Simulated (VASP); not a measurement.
Write the native input for VASP 6.6.1 that does the following.

- Task: relaxation of cell and atoms
- Functional: LDA
- Potentials or basis: VASP PAW LDA potentials, release 64 (Li_sv, Ru_pv, N)
- Cutoff: 600 eV
- k mesh: 8 × 8 × 4
- Occupations: methfessel-paxton, width 0.15 eV
- Spin: no spin polarisation
- Target pressure: 2 GPa
- Dipole correction: no
- Further INCAR settings: ALGO = Normal; EDIFF = 1e-06; IBRION = 2; EDIFFG = -0.01; NSW = 80; ISIF = 3

The structure of Li2RuN2 lies in POSCAR:

```
Li2RuN2
1.0
    3.1642327000      0.0000000000      0.0000000000
   -1.5821163500      2.7403059100      0.0000000000
    0.0000000000      0.0000000000      5.2114500000
Li Ru N
2 1 2
Direct
    0.6666666706      0.3333333285      0.3601799998
    0.3333333276      0.6666666679      0.6398200002
    0.0000000000      0.0000000000      0.0000000000
    0.6666666706      0.3333333285      0.7869890011
    0.3333333276      0.6666666679      0.2130110008
```

One way to write it, as run:

INCAR

```
  ALGO = Normal
  EDIFF = 1E-6
  EDIFFG = -0.01
  ENCUT = 600
  GGA = CA
  IBRION = 2
  ISIF = 3
  ISMEAR = 1
  LASPH = T
  LCHARG = F
  LREAL = F
  LWAVE = F
  NELM = 100
  NSW = 80
  PREC = Accurate
  PSTRESS = 20.0
  SIGMA = 0.15
```

KPOINTS

```
k-points
0
Gamma
  8 8 4
```

Potentials or basis: VASP PAW LDA potentials, release 64 (Li_sv, Ru_pv, N).

Command:

```sh
$ cat potpaw_LDA.64/Li_sv/POTCAR potpaw_LDA.64/Ru_pv/POTCAR potpaw_LDA.64/N/POTCAR > POTCAR
$ mpirun -np 1 vasp_std > vasp.out
```

It gave:

```yaml
Relaxed_volume: 8.25 Å³/atom
Relaxed_cell: a = 3.068 Å, b = 3.068 Å, c = 5.057 Å, α = 90.00°, β = 90.00°, γ = 120.00°
Space_group_after_relaxing_to_0.1_Å: P-3m1 (No. 164)
Energy_change_on_relaxing_the_run_minimises_the_enthalpy: -29.9 meV/atom
Ionic_steps: 10
Pressure_after_relaxing: 2.1 GPa
Largest_force_after_relaxing: 0.009 eV/Å
Band_gap_on_the_k_mesh: zero (bands 15 and 16 overlap by 0.52 eV)
```

Caveat: the cutoff is under 1.25 times the usual one of these potentials, so pressure, stress and relaxed cells hold a basis-set (Pulay) error; the cell is relaxed towards a set pressure, so the run minimises the enthalpy, not the energy.

Run time: 4.7 min on 1 thread of Intel Xeon 8481C, on a shared host, peak memory 0.19 GiB.
